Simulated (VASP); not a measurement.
# Ga3Sb (I4/mmm) in VASP: single point with r2SCAN

Aim: the single point of Ga3Sb with r2SCAN.

Everything below comes from runs of VASP 6.6.1. Logs are shortened: lines on timing, memory, paths and dates and some standing lists are left out, and cuts for length are marked.

## Step 1: The cell of the first run

The structure is tetragonal, space group I4/mmm (No. 139). The conventional cell has a = 3.946 Å, b = 3.946 Å, c = 10.370 Å, α = 90.00°, β = 90.00°, γ = 90.00°. Within 3.7 Å of Ga (site symmetry -4m2) lie 8 Ga at 2.79 to 3.26 Å and 4 Sb at 3.26 Å. Within 3.7 Å of Ga (site symmetry 4/mmm) lie 4 Sb at 2.79 Å and 8 Ga at 3.26 Å. Sb (site symmetry 4/mmm) has 12 Ga at 2.79 to 3.26 Å within 3.7 Å.

## Step 2: Single point, r2SCAN (20.18 Å³/atom)

Contents of POSCAR:

```
Ga3Sb
1.0
   -1.9728567154      1.9728567154      5.1850219660
    1.9728567154     -1.9728567154      5.1850219660
    1.9728567154      1.9728567154     -5.1850219660
Ga Sb
3 1
Direct
    0.7500000000      0.2500000000      0.5000000000
    0.2500000000      0.7500000000      0.5000000000
    0.5000000000      0.5000000000      0.0000000000
    0.0000000000      0.0000000000      0.0000000000
```

Contents of INCAR.step1:

```
PREC = Accurate
ENCUT = 520
ISMEAR = 0
SIGMA = 0.1
LREAL = False
LASPH = True
NELM = 100
NBANDS = 30
GGA = PE
ALGO = Normal
EDIFF = 1E-4
LWAVE = True
LCHARG = False
```

Contents of INCAR.step2:

```
PREC = Accurate
ENCUT = 520
EDIFF = 1E-6
ISMEAR = 0
SIGMA = 0.1
LREAL = False
LASPH = True
NELM = 100
ALGO = Normal
ISIF = 2
LWAVE = False
LCHARG = True
METAGGA = R2SCAN
LMIXTAU = True
LELF = True
LVHAR = True
NBANDS = 30
ISTART = 1
```

Contents of KPOINTS:

```
Automatic mesh
0
Gamma
  14 14 14
```

Potentials or basis: VASP PAW PBE potentials, release 64 (Ga_d, Sb).

The run is started by

```bash
$ cat potpaw_PBE.64/Ga_d/POTCAR potpaw_PBE.64/Sb/POTCAR > POTCAR
$ cp INCAR.step1 INCAR
$ mpirun -np 1 vasp_std > vasp.out
$ cp INCAR.step2 INCAR
$ mpirun -np 1 vasp_std > vasp.out
```

OUTCAR:

```text
PREC = Accurate
   ENCUT = 520
   EDIFF = 1E-6
   ISMEAR = 0
   LREAL = False
   LASPH = True
   NELM = 100
   ISIF = 2
   METAGGA = R2SCAN
   ISTART = 1

 ion  position               nearest neighbor table
   1  0.750  0.250  0.500-   2 2.79   2 2.79   2 2.79   2 2.79   4 3.26   4 3.26   4 3.26   4 3.26

   2  0.250  0.750  0.500-   1 2.79   1 2.79   1 2.79   1 2.79   4 3.26   4 3.26   4 3.26   4 3.26

   3  0.500  0.500  0.000-   4 2.79   4 2.79   4 2.79   4 2.79
   4  0.000  0.000  0.000-   3 2.79   3 2.79   3 2.79   3 2.79   2 3.26   1 3.26   2 3.26   2 3.26
                             1 3.26   1 3.26   2 3.26   1 3.26

  LATTYP: Found a body centered tetragonal cell.
 ALAT       =     3.9457134308
 C/A-ratio  =     2.6281796978

  Lattice vectors:

 A1 = (  -1.9728567154,   1.9728567154,   5.1850219660)
 A2 = (   1.9728567154,  -1.9728567154,   5.1850219660)
 A3 = (   1.9728567154,   1.9728567154,  -5.1850219660)

Analysis of symmetry for initial positions (statically):
=====================================================================
 Subroutine PRICEL returns:
 Original cell was already a primitive cell.

 Routine SETGRP: Setting up the symmetry group for a
 body centered tetragonal supercell.

 Subroutine GETGRP returns: Found 16 space group operations
 (whereof 16 operations were pure point group operations)
 out of a pool of 16 trial point group operations.

The static configuration has the point symmetry D_4h.

Analysis of symmetry for dynamics (positions and initial velocities):
=====================================================================
 Subroutine PRICEL returns:
 Original cell was already a primitive cell.

 Routine SETGRP: Setting up the symmetry group for a
 body centered tetragonal supercell.

 Subroutine GETGRP returns: Found 16 space group operations
 (whereof 16 operations were pure point group operations)
 out of a pool of 16 trial point group operations.

The dynamic configuration has the point symmetry D_4h.

 Subroutine INISYM returns: Found 16 space group operations
 (whereof 16 operations are pure point group operations),
 and found     1 'primitive' translations

----------------------------------------------------------------------------------------

                                     Primitive cell

  volume of cell :      80.7238

  direct lattice vectors                    reciprocal lattice vectors
    -1.972856715  1.972856715  5.185021966     0.000000000  0.253439591  0.096431607
     1.972856715 -1.972856715  5.185021966     0.253439591  0.000000000  0.096431607
     1.972856715  1.972856715 -5.185021966     0.253439591  0.253439591  0.000000000

  length of vectors
     5.888020043  5.888020043  5.888020043     0.271165413  0.271165413  0.358417708

  position of ions in fractional coordinates (direct lattice)
     0.750000000  0.250000000  0.500000000
     0.250000000  0.750000000  0.500000000
     0.500000000  0.500000000  0.000000000
     0.000000000  0.000000000  0.000000000

  ion indices of the primitive-cell ions
   primitive index   ion index
                 1           1
                 2           2
                 3           3
                 4           4

----------------------------------------------------------------------------------------

 KPOINTS: Automatic mesh

Automatic generation of k-mesh.
 Grid dimensions read from file:
 generate k-points for:   14   14   14

 Generating k-lattice:

  Cartesian coordinates                     Fractional coordinates (reciprocal lattice)
     0.000000000  0.018102828  0.006887972     0.071428571 -0.000000000  0.000000000
     0.018102828  0.000000000  0.006887972    -0.000000000  0.071428571  0.000000000
     0.018102828  0.018102828  0.000000000     0.000000000  0.000000000  0.071428571

  Length of vectors
     0.019368958  0.019368958  0.025601265

  Shift w.r.t. Gamma in fractional coordinates (k-lattice)
     0.000000000  0.000000000  0.000000000

 Subroutine IBZKPT returns following result:
 ===========================================

 Found    244 irreducible k-points:

 Following reciprocal coordinates:
            Coordinates               Weight
  0.000000  0.000000  0.000000      1.000000
  0.071429  0.000000 -0.000000      8.000000
  0.142857  0.000000 -0.000000      8.000000
  0.214286  0.000000 -0.000000      8.000000
  0.285714  0.000000 -0.000000      8.000000
  0.357143  0.000000 -0.000000      8.000000
[... 16 lines left out ...]
  0.214286  0.142857  0.000000     16.000000
  0.285714  0.142857 -0.000000     16.000000
 [... further k-points ...]
   k-points           NKPTS =    244   k-points in BZ     NKDIM =    244   number of bands    NBANDS=     30
   number of dos      NEDOS =    301   number of ions     NIONS =      4
   total plane-waves  NPLWV = 110592
   dimension x,y,z NGX =    48 NGY =   48 NGZ =   48
   dimension x,y,z NGXF=    96 NGYF=   96 NGZF=   96
   ions per type =               3   1
   NGX,Y,Z   is equivalent  to a cutoff of  13.55, 13.55, 13.55 a.u.
   NGXF,Y,Z  is equivalent  to a cutoff of  27.11, 27.11, 27.11 a.u.
 SYSTEM =  unknown system
   PREC   = accura    normal or accurate (medium, high low for compatibility)
   ISTART =      1    job   : 0-new  1-cont  2-samecut
   ICHARG =      0    charge: 1-file 2-atom 10-const
   ISPIN  =      1    spin polarized calculation?
   LNONCOLLINEAR =      F non collinear calculations
   LSORBIT =      F    spin-orbit coupling
   LASPH  =      T    aspherical Exc in radial PAW
   ENCUT  =  520.0 eV  38.22 Ry    6.18 a.u.  10.95 10.95 10.95*2*pi/ulx,y,z
   NELM   =    100;   NELMIN=  2; NELMDL=  0     # of ELM steps
   EDIFF  = 0.1E-05   stopping-criterion for ELM
   LREAL  =      F    real-space projection
   EDIFFG = 0.1E-04   stopping-criterion for IOM
   NSW    =      0    number of steps for IOM
   IBRION =     -1    ionic relax: 0-MD 1-quasi-New 2-CG
   NFREE  =      0    steps in history (QN), initial steepest desc. (CG)
   ISIF   =      2    stress and relaxation
   ISYM   =      2    0-nonsym 1-usesym 2-fastsym
   POTIM  = 0.5000    time-step for ionic-motion
   TEBEG  =    0.0;   TEEND  =   0.0 temperature during run
   PSTRESS=    0.0 pullay stress
   NELECT =      44.0000    total number of electrons
   NUPDOWN=      -1.0000    fix difference up-down
   EMIN   =  10.00;   EMAX   =-10.00  energy-range for DOS
   EFERMI =   0.00;   METHOD = LEGACY
   ISMEAR =     0;   SIGMA  =   0.10  broadening in eV -4-tet -1-fermi 0-gaus
   EFERMI_NEDOS =   21; number of points for ismear=-14 and -15
   IALGO  =     38    algorithm
   IMIX   =      4    mixing-type and parameters
     AMIX     =   0.40;   BMIX     =  1.00
     AMIX_MAG =   1.60;   BMIX_MAG =  1.00
  volume/ion in A,a.u.               =      20.18       136.19
  Fermi-wavevector in a.u.,A,eV,Ry     =   1.337289  2.527109 24.331856  1.788341
  Thomas-Fermi vector in A             =   2.465849
   LORBIT       =      0    0 simple, 1 ext, 2 COOP (PROOUT), +10 PAW based schemes
   METAGGA = R2SCAN    functional components
   LHFCALC =     F    Hartree Fock is set to
   AEXX    =    0.0000 exact exchange contribution
   IVDW    =     0    specifies the selected vdW correction
   LEPSILON=     F    determine dielectric tensor
   LRPA    =     F    only Hartree local field effects (RPA)
 non-spin polarized calculation
 Gauss-broadening in eV      SIGMA  =   0.10
  energy-cutoff  :      520.00
  volume of cell :       80.72
 maximum number of plane-waves:      2220
 NGX is ok and might be reduce to    48

 number of electron      44.0000003 magnetization

 Free energy of the ion-electron system (eV)
  ---------------------------------------------------
  ext. energy  EPLUGINS =         0.00000000
  ---------------------------------------------------
  free energy    TOTEN  =       -59.15900186 eV

  energy without entropy =      -59.15177545  energy(sigma->0) =      -59.15538866

 E-fermi :   6.8449     XC(G=0): -11.8519

 val. band max:        6.8222104110   @ k =   0.4286   0.2857   0.1429
 cond. band min:       6.8450268462   @ k =  -0.2857   0.0714   0.0000
 fundamental gap:      0.0228164352
 Fermi energy:         6.8448552104

 k-point     1 :       0.0000    0.0000    0.0000
  band No.  band energies     occupation
      1      -8.8673      2.00000
      2      -8.8561      2.00000
      3      -8.7918      2.00000
      4      -8.7893      2.00000
      5      -8.7869      2.00000
      6      -8.7869      2.00000
[... 22 lines left out ...]
     29      15.8642      0.00000
     30      16.7002      0.00000

 k-point     2 :       0.0714    0.0000   -0.0000
  band No.  band energies     occupation
      1      -8.8653      2.00000
      2      -8.8510      2.00000
      3      -8.7930      2.00000
      4      -8.7887      2.00000
      5      -8.7880      2.00000
      6      -8.7875      2.00000
[... 22 lines left out ...]
     29      15.7037      0.00000
     30      16.9385      0.00000

 k-point     3 :       0.1429    0.0000   -0.0000
  band No.  band energies     occupation
      1      -8.8598      2.00000
      2      -8.8378      2.00000
      3      -8.7950      2.00000
      4      -8.7917      2.00000
      5      -8.7884      2.00000
      6      -8.7861      2.00000
[... 22 lines left out ...]
     29      15.2031      0.00000
     30      15.7497      0.00000

 k-point     4 :       0.2143    0.0000   -0.0000
  band No.  band energies     occupation
      1      -8.8526      2.00000
      2      -8.8270      2.00000
      3      -8.7963      2.00000
      4      -8.7940      2.00000
      5      -8.7823      2.00000
      6      -8.7812      2.00000
[... 616 lines left out ...]
     29      14.4475      0.00000
     30      14.8213      0.00000

 k-point    23 :       0.2143    0.1429    0.0000
  band No.  band energies     occupation
      1      -8.8528      2.00000
      2      -8.8280      2.00000
      3      -8.8021      2.00000
      4      -8.7987      2.00000
      5      -8.7856      2.00000
      6      -8.7804      2.00000
[... 22 lines left out ...]
     29      14.2357      0.00000
     30      14.4165      0.00000

 k-point    24 :       0.2857    0.1429   -0.0000
  band No.  band energies     occupation
      1      -8.8503      2.00000
      2      -8.8312      2.00000
      3      -8.8041      2.00000
      4      -8.8000      2.00000
      5      -8.7760      2.00000
      6      -8.7664      2.00000
[... 22 lines left out ...]
     29      13.6254      0.00000
     30      13.9930      0.00000

 [... further k-points ...]
[... 5 lines left out ...]
  --------------------------------------------------------------------------------------
  -------------------------------------------------------------------------------------
  Total        1.7482988      1.7482988      1.6508596      0.0000000      0.0000000      0.0000000
  in kB       34.6996073     34.6996073     32.7656689      0.0000000      0.0000000      0.0000000
  external PRESSURE =      34.0549612 kB  Pullay stress =       0.0000000 kB

 VOLUME and BASIS-vectors are now :
 -----------------------------------------------------------------------------
  energy-cutoff  :      520.00
  volume of cell :       80.72
      direct lattice vectors                 reciprocal lattice vectors
    -1.972856715  1.972856715  5.185021966     0.000000000  0.253439591  0.096431607
     1.972856715 -1.972856715  5.185021966     0.253439591  0.000000000  0.096431607
     1.972856715  1.972856715 -5.185021966     0.253439591  0.253439591  0.000000000

 POSITION                                       TOTAL-FORCE (eV/Angst)
 -----------------------------------------------------------------------------------
     -0.00000      1.97286      2.59251        -0.000000      0.000000     -0.000000
      1.97286     -0.00000      2.59251         0.000000      0.000000      0.000000
      0.00000      0.00000      5.18502         0.000000     -0.000000      0.000000
      0.00000      0.00000      0.00000         0.000000     -0.000000      0.000000
 -----------------------------------------------------------------------------------
    total drift:                                0.000000     -0.000000      0.000000

  FREE ENERGIE OF THE ION-ELECTRON SYSTEM (eV)
  ---------------------------------------------------
  free  energy   TOTEN  =       -59.1590018626 eV

  energy  without entropy=      -59.1517754539  energy(sigma->0) =      -59.15538866
```

It took 1.9 h on 1 thread of Oxide Virtual Turin-like, shared host; peak memory 0.68 GiB.

What came out:

| Quantity | Value |
| --- | --- |
| Free energy | -59.1590 eV |
| Pressure | 3.4 GPa |
| Band gap on the k mesh | zero (bands 22 and 23 overlap by 4.60 eV) |

Caveat: the cell stands under pressure; the PAW data sets were made with another functional, which shifts forces and pressure a little; spin-orbit coupling is left out, which moves the levels of the heavy elements.

The gap in the log of VASP goes by the Fermi energy; the results here count the filled bands.